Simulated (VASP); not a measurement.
# TeO3: single point with PBE

TeO3, a slab with vacuum:

```
CELL_PARAMETERS angstrom
5.33135 0.00000 0.00000
-2.39475 4.43688 0.00000
0.00000 0.00000 12.85251
ATOMIC_POSITIONS crystal
O 0.95325 0.65431 0.24440
O 0.85743 0.16695 0.12289
O 0.75182 0.61360 0.02262
O 0.33488 0.04545 0.07367
O 0.45766 0.57998 0.18933
O 0.47429 0.09542 0.30205
Te 0.28342 0.66935 0.29895
Te 0.62863 0.34484 0.13818
```

```yaml
Program: VASP 6.6.1
Task: single point
Functional: PBE
Potentials_or_basis: VASP PAW PBE potentials, release 64 (O, Te)
Cutoff: 520 eV
k_mesh: 3 × 3 × 2
Occupations: gaussian, width 0.1 eV
Spin: no spin polarisation
Dipole_correction: no
Further_INCAR_settings: ALGO = Normal; EDIFF = 1e-06; NBANDS = 34; NELMDL = -8
```

- Largest force: 3.489 eV/Å
- Band gap on the k mesh: 0.04 eV (least direct gap 0.10 eV)

Forces on the atoms (eV/Å):
```
O   -0.902 -0.587 -0.801
O    1.448 -0.606 -0.145
O    0.152  0.017  0.234
O   -1.608 -2.267 -1.359
O   -0.529  0.302 -0.893
O    0.383  0.079 -0.926
Te  -0.345  0.455  2.044
Te   1.401  2.608  1.847
```

Levels at points of the mesh, in eV from the valence-band top:
| k point | band 21 | band 22 | band 23 | band 24 | band 25 | band 26 | band 27 | band 28 |
| --- | --- | --- | --- | --- | --- | --- | --- | --- |
| (0.00, 0.00, 0.00) | -0.59 | -0.33 | -0.23 | 0.00 | 0.15 | 2.80 | 4.40 | 4.74 |
| (0.00, 0.00, 0.50) | -0.59 | -0.33 | -0.23 | 0.00 | 0.15 | 2.80 | 4.40 | 4.74 |

Run time: 4.4 min on 1 thread of Intel Xeon 8481C (shared host), peak memory 0.4 GiB.

Caveat: the k points lie up to 0.47 Å⁻¹ apart; there is no dipole correction, which matters where the two faces differ; spin-orbit coupling is left out, which moves the levels of the heavy elements.
